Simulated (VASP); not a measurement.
Wanted: the native input for a VASP 6.6.1 run.

```yaml
Task: single point
Functional: PBE
Dispersion: D3(BJ)
Potentials_or_basis: VASP PAW PBE potentials, release 64 (Ba_sv, Ti_sv, O)
Cutoff: 600 eV
k_mesh: 8 × 8 × 8
Occupations: gaussian, width 0.02 eV
Spin: no spin polarisation
Dipole_correction: no
Further_INCAR_settings: ALGO = Normal; EDIFF = 1e-06; NBANDS = 28
```

The structure of BaTiO3 lies in POSCAR:

```
BaTiO3
1.0
    3.9646891591      0.0000000000      0.0000000000
    0.0000000000      2.8527680402      2.8678357461
    0.0000000000     -2.8527680402      2.8678357461
Ba Ti O
1 1 3
Direct
    0.0000000000      0.0049989242      0.0049989242
    0.5000000000      0.5195504656      0.5195504656
    0.5000000000      0.9787085400      0.4900176575
    0.5000000000      0.4900176575      0.9787085400
    0.0000000000      0.4866244128      0.4866244128
```

The input as run:

INCAR

```
PREC = Accurate
ENCUT = 600
EDIFF = 1E-6
ISMEAR = 0
SIGMA = 0.02
LREAL = False
LASPH = True
NELM = 120
ALGO = Normal
ISIF = 2
LWAVE = False
LCHARG = False
GGA = PE
IVDW = 12
NBANDS = 28
GGA_COMPAT = False
```

KPOINTS

```
Automatic mesh
0
Gamma
  8 8 8
```

Potentials or basis: VASP PAW PBE potentials, release 64 (Ba_sv, Ti_sv, O).

Run with:

```sh
$ cat potpaw_PBE.64/Ba_sv/POTCAR potpaw_PBE.64/Ti_sv/POTCAR potpaw_PBE.64/O/POTCAR > POTCAR
$ mpirun -np 1 vasp_std > vasp.out
```

It gave:

```json
{
 "Pressure": "1.5 GPa",
 "Largest force": "0.073 eV/Å",
 "Band gap on the k mesh": "2.20 eV (least direct gap 2.63 eV)",
 "Dispersion energy per atom": "-0.262 eV"
}
```

Caveat: spin-orbit coupling is left out, which moves the levels of the heavy elements.

Run time: 4.5 min on 1 thread of Oxide Virtual Turin-like Processor, on a shared host, peak memory 0.33 GiB.
